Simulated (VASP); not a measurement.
# Si6F in VASP: single point with PBE+D3(BJ)

Aim: the single point of Si6F with PBE+D3(BJ).

Program: VASP 6.6.1. These are calculated values, not measurements. Logs are shortened: lines on timing, memory, paths and dates and some standing lists are left out, and cuts for length are marked.

**1. The cell of the first run**

The cell holds a slab with vacuum, 28 atoms: a = 7.667 Å, b = 7.667 Å, c = 24.531 Å, α = 90.00°, β = 90.00°, γ = 90.00°.

**2. Single point, PBE+D3(BJ)**

Contents of INCAR:

```
PREC = Accurate
ENCUT = 520
EDIFF = 1E-6
ISMEAR = 0
SIGMA = 0.05
LREAL = Auto
LASPH = T
NELM = 60
ALGO = Normal
ISIF = 2
LWAVE = F
LCHARG = T
LDIPOL = T
IDIPOL = 3
DIPOL = 0.5 0.5 0.496
GGA = PE
IVDW = 12
LELF = T
LVHAR = T
LVACPOTAV = T
NBANDS = 82
```

Contents of KPOINTS:

```
Automatic mesh
0
Gamma
  2 2 1
```

Contents of POSCAR:

```
Si6F
1.0
    7.6671877233      0.0000000000      0.0000000000
    0.0000000000      7.6671877233      0.0000000000
    0.0000000000      0.0000000000     24.5309005398
Si F
24 4
Direct
    0.4065111020      0.2500000000      0.3874297230
    0.4065111020      0.7500000000      0.3874297230
    0.0934888980      0.2500000000      0.3874297230
    0.0934888980      0.7500000000      0.3874297230
    0.5000000000      0.5000000000      0.4426816737
    0.5000000000      0.0000000000      0.4426816737
    0.0000000000      0.5000000000      0.4426816737
    0.0000000000      0.0000000000      0.4426816737
    0.7497588112      0.5000000000      0.4933755234
    0.7497588112      0.0000000000      0.4933755234
    0.2506686082      0.5000000000      0.5020209869
    0.2506686082      0.0000000000      0.5020209869
    0.7587638814      0.7500000000      0.5471093598
    0.7587638814      0.2500000000      0.5471093598
    0.2472649592      0.7500000000      0.5585940015
    0.2472649592      0.2500000000      0.5585940015
   -0.0123580400      0.7500000000      0.6104049277
   -0.0123580400      0.2500000000      0.6104049277
    0.5122987373      0.7500000000      0.6080942200
    0.5122987373      0.2500000000      0.6080942200
    0.9369982383      0.0000000000      0.6649004784
    0.9369982383      0.5000000000      0.6649004784
    0.6482885341      0.0000000000      0.6403740043
    0.6482885341      0.5000000000      0.6403740043
    0.4849549748      0.2500000000      0.3262897498
    0.4849549748      0.7500000000      0.3262897498
    0.0155424738      0.2500000000      0.3262255783
    0.0155424738      0.7500000000      0.3262255783
```

Potentials or basis: VASP PAW PBE potentials, release 64 (Si, F).

The run is started by

```
> cat potpaw_PBE.64/Si/POTCAR potpaw_PBE.64/F/POTCAR > POTCAR
> mpirun -np 1 vasp_std > vasp.out
```

OUTCAR:

```text
PREC = Accurate
   ENCUT = 520
   EDIFF = 1E-6
   ISMEAR = 0
   LREAL = Auto
   LASPH = T
   NELM = 60
   ISIF = 2
   GGA = PE
   IVDW = 12
 IVDW          = 12

 ion  position               nearest neighbor table
   1  0.407  0.250  0.387-  25 1.62   3 2.40   6 2.45   5 2.45
   2  0.407  0.750  0.387-  26 1.62   4 2.40   6 2.45   5 2.45
   3  0.093  0.250  0.387-  27 1.62   1 2.40   8 2.45   7 2.45
   4  0.093  0.750  0.387-  28 1.62   2 2.40   8 2.45   7 2.45
   5  0.500  0.500  0.443-   9 2.28  11 2.40   1 2.45   2 2.45
   6  0.500  0.000  0.443-  10 2.28  12 2.40   1 2.45   2 2.45
   7  0.000  0.500  0.443-   9 2.29  11 2.41   3 2.45   4 2.45
   8  0.000  0.000  0.443-  10 2.29  12 2.41   3 2.45   4 2.45
   9  0.750  0.500  0.493-   5 2.28   7 2.29  13 2.33  14 2.33
  10  0.750  0.000  0.493-   6 2.28   8 2.29  13 2.33  14 2.33
  11  0.251  0.500  0.502-  15 2.37  16 2.37   5 2.40   7 2.41
  12  0.251  0.000  0.502-  15 2.37  16 2.37   6 2.40   8 2.41
  13  0.759  0.750  0.547-   9 2.33  10 2.33  17 2.34  19 2.41  23 3.10  24 3.10
  14  0.759  0.250  0.547-   9 2.33  10 2.33  18 2.34  20 2.41  23 3.10  24 3.10
  15  0.247  0.750  0.559-  17 2.36  12 2.37  11 2.37  19 2.37
  16  0.247  0.250  0.559-  18 2.36  12 2.37  11 2.37  20 2.37
  17  0.988  0.750  0.610-  13 2.34  15 2.36  21 2.37  22 2.37
  18  0.988  0.250  0.610-  14 2.34  16 2.36  21 2.37  22 2.37
  19  0.512  0.750  0.608-  23 2.32  24 2.32  15 2.37  13 2.41
  20  0.512  0.250  0.608-  23 2.32  24 2.32  16 2.37  14 2.41
  21  0.937  0.000  0.665-  23 2.29  18 2.37  17 2.37
  22  0.937  0.500  0.665-  24 2.29  18 2.37  17 2.37
  23  0.648  0.000  0.640-  21 2.29  20 2.32  19 2.32  14 3.10  13 3.10
  24  0.648  0.500  0.640-  22 2.29  20 2.32  19 2.32  14 3.10  13 3.10
  25  0.485  0.250  0.326-   1 1.62
  26  0.485  0.750  0.326-   2 1.62
  27  0.016  0.250  0.326-   3 1.62
  28  0.016  0.750  0.326-   4 1.62

  LATTYP: Found a simple tetragonal cell.
 ALAT       =     7.6671877233
 C/A-ratio  =     3.1994652309

  Lattice vectors:

 A1 = (   7.6671877233,   0.0000000000,   0.0000000000)
 A2 = (   0.0000000000,   7.6671877233,   0.0000000000)
 A3 = (   0.0000000000,   0.0000000000,  24.5309005398)

Analysis of symmetry for initial positions (statically):
=====================================================================
 Subroutine PRICEL returns following result:

  LATTYP: Found a simple orthorhombic cell.
 ALAT       =     3.8335938616
 B/A-ratio  =     2.0000000000
 C/A-ratio  =     6.3989304619

  Lattice vectors:

 A1 = (   0.0000000000,  -3.8335938616,   0.0000000000)
 A2 = (   7.6671877233,   0.0000000000,   0.0000000000)
 A3 = (   0.0000000000,   0.0000000000,  24.5309005398)

   2 primitive cells build up your supercell.

 Routine SETGRP: Setting up the symmetry group for a
 simple tetragonal supercell.

 Subroutine GETGRP returns: Found  2 space group operations
 (whereof  2 operations were pure point group operations)
 out of a pool of 16 trial point group operations.

The static configuration has the point symmetry C_1h.

Analysis of symmetry for dynamics (positions and initial velocities):
=====================================================================
 Subroutine PRICEL returns following result:

  LATTYP: Found a simple orthorhombic cell.
 ALAT       =     3.8335938616
 B/A-ratio  =     2.0000000000
 C/A-ratio  =     6.3989304619

  Lattice vectors:

 A1 = (   0.0000000000,  -3.8335938616,   0.0000000000)
 A2 = (   7.6671877233,   0.0000000000,   0.0000000000)
 A3 = (   0.0000000000,   0.0000000000,  24.5309005398)

   2 primitive cells build up your supercell.

 Routine SETGRP: Setting up the symmetry group for a
 simple tetragonal supercell.

 Subroutine GETGRP returns: Found  2 space group operations
 (whereof  2 operations were pure point group operations)
 out of a pool of 16 trial point group operations.

The dynamic configuration has the point symmetry C_1h.

 Subroutine INISYM returns: Found  2 space group operations
 (whereof  2 operations are pure point group operations),
 and found     2 'primitive' translations

[... 39 lines left out ...]
                 8          16
                 9          18
                10          20
                11          21
                12          23
                13          25
                14          27

----------------------------------------------------------------------------------------

 KPOINTS: Automatic mesh

Automatic generation of k-mesh.
 Grid dimensions read from file:
 generate k-points for:    2    2    1

 Generating k-lattice:

  Cartesian coordinates                     Fractional coordinates (reciprocal lattice)
     0.065212959  0.000000000  0.000000000     0.500000000  0.000000000  0.000000000
     0.000000000  0.065212959  0.000000000     0.000000000  0.500000000  0.000000000
     0.000000000  0.000000000  0.040764912     0.000000000  0.000000000  1.000000000

  Length of vectors
     0.065212959  0.065212959  0.040764912

  Shift w.r.t. Gamma in fractional coordinates (k-lattice)
     0.000000000  0.000000000  0.000000000

 Subroutine IBZKPT returns following result:
 ===========================================

 Found      4 irreducible k-points:

 Following reciprocal coordinates:
            Coordinates               Weight
  0.000000  0.000000  0.000000      1.000000
  0.500000  0.000000  0.000000      1.000000
  0.000000  0.500000  0.000000      1.000000
  0.500000  0.500000  0.000000      1.000000
   k-points           NKPTS =      4   k-points in BZ     NKDIM =      4   number of bands    NBANDS=     82
   number of dos      NEDOS =    301   number of ions     NIONS =     28
   total plane-waves  NPLWV = 691200
   dimension x,y,z NGX =    60 NGY =   60 NGZ =  192
   dimension x,y,z NGXF=   120 NGYF=  120 NGZF=  384
   ions per type =              24   4
   NGX,Y,Z   is equivalent  to a cutoff of  13.01, 13.01, 13.01 a.u.
   NGXF,Y,Z  is equivalent  to a cutoff of  26.02, 26.02, 26.02 a.u.
 SYSTEM =  unknown system
   PREC   = accura    normal or accurate (medium, high low for compatibility)
   ISTART =      0    job   : 0-new  1-cont  2-samecut
   ICHARG =      2    charge: 1-file 2-atom 10-const
   ISPIN  =      1    spin polarized calculation?
   LNONCOLLINEAR =      F non collinear calculations
   LSORBIT =      F    spin-orbit coupling
   LASPH  =      T    aspherical Exc in radial PAW
   ENCUT  =  520.0 eV  38.22 Ry    6.18 a.u.  14.26 14.26 45.61*2*pi/ulx,y,z
   NELM   =     60;   NELMIN=  2; NELMDL= -5     # of ELM steps
   EDIFF  = 0.1E-05   stopping-criterion for ELM
   LREAL  =      T    real-space projection
   EDIFFG = 0.1E-04   stopping-criterion for IOM
   NSW    =      0    number of steps for IOM
   IBRION =     -1    ionic relax: 0-MD 1-quasi-New 2-CG
   NFREE  =      0    steps in history (QN), initial steepest desc. (CG)
   ISIF   =      2    stress and relaxation
   ISYM   =      2    0-nonsym 1-usesym 2-fastsym
   POTIM  = 0.5000    time-step for ionic-motion
   TEBEG  =    0.0;   TEEND  =   0.0 temperature during run
   PSTRESS=    0.0 pullay stress
   NELECT =     124.0000    total number of electrons
   NUPDOWN=      -1.0000    fix difference up-down
   EMIN   =  10.00;   EMAX   =-10.00  energy-range for DOS
   EFERMI =   0.00;   METHOD = LEGACY
   ISMEAR =     0;   SIGMA  =   0.05  broadening in eV -4-tet -1-fermi 0-gaus
   EFERMI_NEDOS =   21; number of points for ismear=-14 and -15
   IALGO  =     38    algorithm
   IMIX   =      4    mixing-type and parameters
     AMIX     =   0.40;   BMIX     =  1.00
     AMIX_MAG =   1.60;   BMIX_MAG =  1.00
  volume/ion in A,a.u.               =      51.50       347.56
  Fermi-wavevector in a.u.,A,eV,Ry     =   0.722581  1.365481  7.103928  0.522124
  Thomas-Fermi vector in A             =   1.812581
   LORBIT       =      0    0 simple, 1 ext, 2 COOP (PROOUT), +10 PAW based schemes
   GGA     = PE    functional components
   LHFCALC =     F    Hartree Fock is set to
   AEXX    =    0.0000 exact exchange contribution
   IVDW    =    12    specifies the selected vdW correction
   LEPSILON=     F    determine dielectric tensor
   LRPA    =     F    only Hartree local field effects (RPA)
 non-spin polarized calculation
 Gauss-broadening in eV      SIGMA  =   0.05
  energy-cutoff  :      520.00
  volume of cell :     1442.07
 maximum number of plane-waves:     38904
 NGX is ok and might be reduce to    60

 number of electron     124.0000030 magnetization

 dipolmoment           0.000000      0.000000     -0.429435 electrons x Angstroem

 Free energy of the ion-electron system (eV)
  ---------------------------------------------------
  ext. energy  EPLUGINS =         0.00000000
  ---------------------------------------------------
  free energy    TOTEN  =      -144.89957325 eV

  energy without entropy =     -144.89466625  energy(sigma->0) =     -144.89711975

 E-fermi :  -1.3849     XC(G=0):  -3.9790

 val. band max:       -1.4363125060   @ k =   0.5000   0.0000   0.0000
 cond. band min:      -1.3335580372   @ k =   0.0000   0.0000   0.0000
 fundamental gap:      0.1027544688
 Fermi energy:        -1.3849352718

 k-point     1 :       0.0000    0.0000    0.0000
  band No.  band energies     occupation
      1     -26.2990      2.00000
      2     -26.2870      2.00000
      3     -26.2739      2.00000
      4     -26.2628      2.00000
      5     -13.3802      2.00000
      6     -12.3734      2.00000
[... 297 lines left out ...]
     73       1.2443      0.00000
     74       1.2443      0.00000
 [bands above 74 left out]

------------------------ aborting loop because EDIFF is reached ----------------------------------------

 Edisp (eV)   -6.05986

 E8    (eV) :    -2.5764

  FORCE on cell =-STRESS in cart. coord.  units (eV):
  Direction    XX          YY          ZZ          XY          YZ          ZX
  --------------------------------------------------------------------------------------
  -------------------------------------------------------------------------------------
  Total      -5.15434     1.38383    -5.42216     0.00000     0.00000    -0.08427
  in kB      -5.72662     1.53747    -6.02417     0.00000     0.00000    -0.09363
  external pressure =       -3.40 kB  Pullay stress =        0.00 kB

 VOLUME and BASIS-vectors are now :
 -----------------------------------------------------------------------------
  energy-cutoff  :      520.00
  volume of cell :     1442.07
      direct lattice vectors                 reciprocal lattice vectors
     7.667187723  0.000000000  0.000000000     0.130425918  0.000000000  0.000000000
     0.000000000  7.667187723  0.000000000     0.000000000  0.130425918  0.000000000
     0.000000000  0.000000000 24.530900540     0.000000000  0.000000000  0.040764912

 POSITION                                       TOTAL-FORCE (eV/Angst)
 -----------------------------------------------------------------------------------
      3.11680      1.91680      9.50400         0.527242      0.000000      1.372599
      3.11680      5.75039      9.50400         0.527242     -0.000000      1.372599
      0.71680      1.91680      9.50400        -0.521622     -0.000000      1.354737
      0.71680      5.75039      9.50400        -0.521622     -0.000000      1.354737
      3.83359      3.83359     10.85938        -1.484375     -0.000000     -1.160342
      3.83359      0.00000     10.85938        -1.484375     -0.000000     -1.160342
[... 20 lines left out ...]
      0.11917      1.91680      8.00261        -0.075418      0.000000     -0.195965
      0.11917      5.75039      8.00261        -0.075418      0.000000     -0.195965
 -----------------------------------------------------------------------------------
    total drift:                               -0.012521      0.000000     -0.004971

  FREE ENERGIE OF THE ION-ELECTRON SYSTEM (eV)
  ---------------------------------------------------
  free  energy   TOTEN  =      -150.9594312069 eV

  energy  without entropy=     -150.9545242066  energy(sigma->0) =     -150.95697771

 vacuum level on the upper side and lower side of the slab         3.306         4.628
```

Run time: 25 min. Hardware: 1 thread of AMD EPYC 7R13 (Zen 3), shared host; peak memory 1.3 GiB.

Results:

* Free energy: -150.9594 eV
* Largest force: 1.903 eV/Å
* Band gap on the k mesh: 0.10 eV
* Dispersion energy per atom: -0.216 eV

Forces in eV/Å, atoms in the order of the input:
```
Si   0.527  0.000  1.373
Si   0.527  0.000  1.373
Si  -0.522  0.000  1.355
Si  -0.522  0.000  1.355
Si  -1.484  0.000 -1.160
Si  -1.484  0.000 -1.160
Si   1.494  0.000 -1.179
Si   1.494  0.000 -1.179
Si  -0.015  0.000 -0.001
Si  -0.015  0.000 -0.001
Si  -0.002  0.000  0.005
Si  -0.002  0.000  0.005
Si   0.010  0.000 -0.002
Si   0.010  0.000 -0.002
Si   0.001  0.000  0.015
Si   0.001  0.000  0.015
Si   0.008  0.000 -0.008
Si   0.008  0.000 -0.008
Si  -0.016  0.000  0.014
Si  -0.016  0.000  0.014
Si  -0.012  0.000  0.008
Si  -0.012  0.000  0.008
Si   0.012  0.000 -0.027
Si   0.012  0.000 -0.027
F    0.075  0.000 -0.197
F    0.075  0.000 -0.197
F   -0.075  0.000 -0.196
F   -0.075  0.000 -0.196
```
